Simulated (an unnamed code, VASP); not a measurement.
# ZnO: VASP beside the unnamed code

```
Zn O
1.0
     3.34997    0.00000    0.00000
     0.00000   10.15168    0.00000
     0.00000    0.00000    4.75182
Zn O
6 6
Cartesian
  1.6750 8.6438 0.5108
  1.6750 1.5079 0.5108
  0.0000 0.0000 2.9048
  1.6750 5.0758 1.8470
  0.0000 3.5680 4.2411
  0.0000 6.5837 4.2411
  1.6750 0.0000 1.7788
  0.0000 8.6091 4.1434
  0.0000 1.5426 4.1434
  1.6750 3.5332 0.6084
  1.6750 6.6185 0.6084
  0.0000 5.0758 2.9731
```

Alike in both runs: task single point; functional r2SCAN; k mesh 8 × 4 × 6; occupations gaussian, width 0.02 eV; no spin polarisation.

```csv
,VASP,unnamed code
version,VASP 6.6.1,unnamed code
potentials or method,"VASP PAW PBE potentials, release 64 (Zn, O)","scalar-relativistic, plane waves, PAW"
plane-wave cutoff (eV),520,500
valence electrons in the cell,108,108
```

The unnamed code gave:

```
gap on the k mesh at the Fermi level (eV)                     : 1.25
least direct gap on the mesh (eV)                             : 1.25
pressure (GPa)                                                : -5.2
traceless stress, the component that is largest in VASP (GPa) : 0.35
rms of the force components (eV/Å)                            : 0.051
```

What did VASP give for the same quantities?

gap on the k mesh at the Fermi level (eV): 1.24; least direct gap on the mesh (eV): 1.24; pressure (GPa): -4.4; traceless stress, the component that is largest in VASP (GPa): 0.21; rms of the force components (eV/Å): 0.040.

VASP's potentials were made for PBE, not for r2SCAN. Atom by atom the forces differ by 0.015 eV/Å (rms over components).

Cost of the runs:

- unnamed code: 297 s of wall time on 1 thread of an Intel Xeon Platinum 8259CL (Skylake/Cascade Lake), started by `dft run input.yaml --threads 1 --pin off --max-ram 2560MiB --backend cpu --events-out ev --progress --plain --runs-dir out`.

Each time is that of a single run on a host shared with other jobs, which can slow it. A time includes anything else that the run computed. The unnamed code was a development build. These times show the scale of the cost.
